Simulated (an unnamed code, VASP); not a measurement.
# V: VASP beside the unnamed code

The input INCAR:

```
SYSTEM = V
ALGO = Normal
EDIFF = 1E-8
ENCUT = 520
GGA = PE
ISIF = 2
ISMEAR = -1
ISPIN = 2
LASPH = .True.
LCHARG = .False.
LEFG = .True.
LMAXMIX = 4
LORBIT = 11
LREAL = .False.
LWAVE = .False.
MAGMOM = 1.5
NBANDS = 16
NELM = 150
PREC = Accurate
SIGMA = 0.05
```

File KPOINTS:

```
k-points
0
Gamma
  16 16 16
  0 0 0
```

Contents of POSCAR:

```
V
1.0
    0.0000000000      1.8790748773      1.8790748773
    1.8790748773      0.0000000000      1.8790748773
    1.8790748773      1.8790748773      0.0000000000
V
1
Direct
    0.0000000000      0.0000000000      0.0000000000
```

Input for the unnamed code:

```yaml
crystal:
  lattice:
    - [0.0, 1.8790748773, 1.8790748773]
    - [1.8790748773, 0.0, 1.8790748773]
    - [1.8790748773, 1.8790748773, 0.0]
  atoms:
    - { symbol: V, position: [0.0, 0.0, 0.0], spin: 1.5 }
magnetization:
  spin_polarized: true
kpoints:
  mp_grid: { grid: [16, 16, 16] }
scf:
  occupations: { method: fermi_dirac, width: 0.05 }
hamiltonian:
  xc: pbe
  pseudopotentials: { kind: paw }
output:
  forces: true
  stress: true
  eigenvalues: true
  efg: { contact_densities: true }
  write_density: true
  write_potential: true
  elf: true
  volumetric_format: npy
```

Change from the starting cell: volume scaled by 0.975, PAW files.

Alike in both runs: task electric field gradients; functional PBE; k mesh 16 × 16 × 16; occupations fermi-dirac, width 0.05 eV; collinear spin.

|  | VASP | unnamed code |
| --- | --- | --- |
| version | VASP 6.6.1 | unnamed code |
| potentials or method | VASP PAW PBE potentials, release 64 (V_sv) | PAW with the unnamed code's default frozen-core files, scalar-relativistic |
| plane-wave cutoff (eV) | 520 | 420 |
| valence electrons in the cell | 13 | 13 |

The unnamed code gave:

```
pressure (GPa)           : 9.0
net moment per atom (μB) : 0.00
```

Q: Estimate VASP's values.

A: Pressure (GPa): 9.2; net moment per atom (μB): 0.00.

The unnamed code's warnings: seeded moment not kept.

Cost of the runs:

|  | VASP | unnamed code |
| --- | --- | --- |
| wall time | not given | 5.2 s |
| run on | 1 core | 1 thread |
| processor | Intel Xeon 6975P-C (Granite Rapids) | Intel Xeon 6975P-C (Granite Rapids) |
| launch command | `mpirun -np 1 vasp_std > vasp.out` | `dft run input.yaml --threads 1 --pin off --max-ram 3072MiB --backend cpu --events-out ev --progress --plain --runs-dir out` |

Each time is that of a single run on a shared host, so it is rough. A time includes anything else that the run computed. The unnamed code was a development build. These times show the scale of the cost.
